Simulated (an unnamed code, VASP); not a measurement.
**One calculation of AlGa3N4, two programs**

INCAR

```
PREC     = Accurate       # precision mode
ENCUT    = 520            # plane-wave cutoff, eV
EDIFF    = 1E-7           # SCF threshold, eV
ISMEAR   = 0              # smearing method
SIGMA    = 0.05           # smearing width, eV
LREAL    = False          # projectors in reciprocal space
LASPH    = True           # aspherical terms in the spheres
NELM     = 100            # most SCF steps
ALGO     = Normal         # electronic algorithm
ISIF     = 2              # what is computed and relaxed
LWAVE    = False          # write WAVECAR
LCHARG   = False          # write CHGCAR
GGA      = PS             # functional
NBANDS   = 41             # bands
```

File KPOINTS:

```
Automatic mesh
0
Gamma
  6 8 6
```

The input POSCAR:

```
AlGa3N4
1.0
    5.1423512025      0.0000000000      0.0001215039
    0.0000000000      3.1649848011      0.0000000000
   -0.0035856884      0.0000000000      5.4784941380
Al Ga N
1 3 4
Direct
    0.0006034235      0.5000000000      0.6673576246
    0.4991167026      0.5000000000      0.3349195796
    0.4990273840      0.0000000000      0.8315570006
    1.0308007462     -0.0502684960      0.1661798422
    0.1196687536      0.5000000000      0.3400974151
    0.1176459797      0.0000000000      0.8263760593
    0.6204436392      0.0000000000      0.1662162869
    0.6312323461      0.5000000000      0.6672965055
```

Input for the unnamed code:

```yaml
crystal:
  lattice:
    - [5.1423512025, 0.0, 0.0001215039]
    - [0.0, 3.1649848011, 0.0]
    - [-0.0035856884, 0.0, 5.478494138]
  atoms:
    - { symbol: Al, position: [0.0006034235, 0.5, 0.6673576246] }
    - { symbol: Ga, position: [0.4991167026, 0.5, 0.3349195796] }
    - { symbol: Ga, position: [0.499027384, 0.0, 0.8315570006] }
    - { symbol: Ga, position: [1.0308007462, -0.050268496, 0.1661798422] }
    - { symbol: "N", position: [0.1196687536, 0.5, 0.3400974151] }
    - { symbol: "N", position: [0.1176459797, 0.0, 0.8263760593] }
    - { symbol: "N", position: [0.6204436392, 0.0, 0.1662162869] }
    - { symbol: "N", position: [0.6312323461, 0.5, 0.6672965055] }
basis:
  ecutwfc: 420
kpoints:
  mp_grid: { grid: [6, 8, 6] }
hamiltonian:
  xc: pbesol
scf:
  occupations: { method: gaussian, width: 0.05 }
output:
  forces: true
  stress: true
  eigenvalues: true
```

Alike in both runs: task single point; functional PBEsol; k mesh 6 × 8 × 6; occupations gaussian, width 0.05 eV; no spin polarisation.

|  | VASP | unnamed code |
| --- | --- | --- |
| version | VASP 6.6.1 | unnamed code |
| potentials or method | VASP PAW PBE potentials, release 64 (Al, Ga_d, N) | scalar-relativistic, plane waves, PAW |
| plane-wave cutoff (eV) | 520 | 420 |
| valence electrons in the cell | 62 | 62 |

```tsv
	VASP	unnamed code	unnamed code less VASP
gap on the k mesh at the Fermi level (eV)	2.28	2.27	-0.016
least direct gap on the mesh (eV)	2.28	2.27	-0.016
pressure (GPa)	1.4	1.6	+0.18
traceless stress, the component that is largest in VASP (GPa)	-3.70	-3.79	-0.082
rms of the force components (eV/Å)	0.988	1.002	+0.0134
```

VASP's potentials were made for PBE, not for PBEsol. Atom by atom the forces differ by 0.017 eV/Å (rms over components).

Time and hardware:

- unnamed code: 47 s of wall time on 2 threads of an Intel Xeon at 2.5 GHz (Skylake/Cascade Lake), started by `dft run input.yaml --threads 2 --pin off --max-ram 5120MiB --backend cpu --events-out ev --progress --plain --runs-dir out`.

Each time is that of a single run on a shared host, so it is rough. A time includes anything else that the run computed. The unnamed code was a development build.
